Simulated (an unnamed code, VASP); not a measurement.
Two plane-wave programs on Zn3CdTe4

```
CELL_PARAMETERS angstrom
6.28757 0.00000 0.00000
0.00000 6.28757 0.00000
0.00000 0.00000 6.28757
ATOMIC_POSITIONS crystal
Zn 0.50000 0.00000 0.00000
Zn 0.00000 0.00000 0.50000
Zn 0.00000 0.50000 0.00000
Cd 0.50000 0.50000 0.50000
Te 0.75934 0.24066 0.75934
Te 0.75934 0.75934 0.24066
Te 0.24066 0.24066 0.24066
Te 0.24066 0.75934 0.75934
```

Alike in both runs: task relaxation of cell and atoms; functional PBE; k mesh 4 × 4 × 4; occupations gaussian, width 0.02 eV; no spin polarisation.

```csv
,VASP,unnamed code
version,VASP 6.6.1,unnamed code
potentials or method,"VASP PAW PBE potentials, release 64 (Zn, Cd, Te)","scalar-relativistic, plane waves, PAW"
plane-wave cutoff (eV),600,420
valence electrons in the cell,72,120
```

The unnamed code gave:

```
gap on the k mesh at the Fermi level, each at its own relaxed structure (eV)  : 0.89
relaxed volume (Å³/atom)                                                      : 31.07
relaxed length of the cell vector where the two differ most in proportion (Å) : 6.288
```

**Question.** Which values does VASP return?

**Answer.** gap on the k mesh at the Fermi level, each at its own relaxed structure (eV): 0.87; relaxed volume (Å³/atom): 31.17; relaxed length of the cell vector where the two differ most in proportion (Å): 6.294.

VASP's potentials hold 72 valence electrons a cell and the unnamed code's 120, so a difference there can come from the potentials and not from the codes.

Neither program's run includes spin-orbit coupling.

Wall times: PBE cell relaxation in the unnamed code, 44 s on one thread of Intel Xeon Platinum 8259CL (Skylake/Cascade Lake). The hosts were shared, so the times are rough. The unnamed code was a development build.
